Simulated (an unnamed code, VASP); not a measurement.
## MnGa7Sb8: VASP beside the unnamed code

```
Mn Ga Sb
1.0
     0.00000    6.11800    6.11800
     6.11800    0.00000    6.11800
     6.11800    6.11800    0.00000
Mn Ga Sb
1 7 8
Direct
  0.00040 0.99985 0.00071
  0.00178 0.00149 0.49862
  0.00150 0.49903 0.00208
  0.00203 0.49777 0.49904
  0.49832 0.00197 0.00204
  0.49832 0.00184 0.49901
  0.49862 0.49778 0.00203
  0.50025 0.50052 0.49986
  0.12569 0.12633 0.12600
  0.12577 0.12521 0.62367
  0.12600 0.62284 0.12639
  0.12458 0.62512 0.62566
  0.62333 0.12526 0.12627
  0.62528 0.12485 0.62557
  0.62509 0.62551 0.12438
  0.62548 0.62529 0.62548
```

Alike in both runs: functional PBEsol; k mesh 3 × 3 × 3; occupations gaussian, width 0.05 eV; collinear spin; Hubbard terms Mn d U = 3.5 eV.

The unnamed code relaxed the structure, and its values are those at the end. VASP's run is a single point on that final structure, the one shown.

|  | VASP | unnamed code |
| --- | --- | --- |
| version | VASP 6.6.1 | unnamed code |
| potentials or method | VASP PAW PBE potentials, release 64 (Mn_pv, Ga_d, Sb) | scalar-relativistic, plane waves, PAW |
| plane-wave cutoff (eV) | 520 | 420 |
| valence electrons in the cell | 144 | 226 |

The unnamed code gave:

| Quantity | Value |
| --- | --- |
| gap on the k mesh at the Fermi level (eV) | none |
| pressure (GPa) | 0.2 |
| rms of the force components (eV/Å) | 0.004 |
| net moment per atom (μB) | 0.25 |
| size of the moment on the site where the two differ most (μB) | 4.24 |

Problem. What did VASP give for the same quantities?

Solution. gap on the k mesh at the Fermi level (eV): none; pressure (GPa): 0.3; rms of the force components (eV/Å): 0.009; net moment per atom (μB): 0.25; size of the moment on the site where the two differ most (μB): 4.30.

VASP's potentials were made for PBE, not for PBEsol. Site moments also hang on the region over which each program counts them. The programs project onto different local orbitals, so the same U acts differently, and such runs can settle in different states. A gap of «none» marks a metal or a gap that the smearing closes. VASP's potentials hold 144 valence electrons a cell and the unnamed code's 226, so a difference there can come from the potentials and not from the codes. The unnamed code's warnings: filled band counts differ across k points, stress scf threshold loose.

Neither program's run includes spin-orbit coupling.

Cost of the runs:

|  | VASP | unnamed code |
| --- | --- | --- |
| wall time | not given | 171 s |
| run on | 8 cores (one MPI rank each) | 4 threads |
| processor | AMD EPYC 7R43 (Zen 3) | Intel Xeon 6975P-C (Granite Rapids) |
| launch command | `mpirun -np 8 vasp_std > vasp.out` | `dft run input.yaml --threads 4 --pin off --max-ram 8192MiB --backend cpu --events-out ev --progress --plain --runs-dir out` |

Each time is that of a single run on a shared host, so it is rough. The unnamed code's time covers its whole relaxation, of 4 steps. The unnamed code was a development build. These times show the scale of the cost.
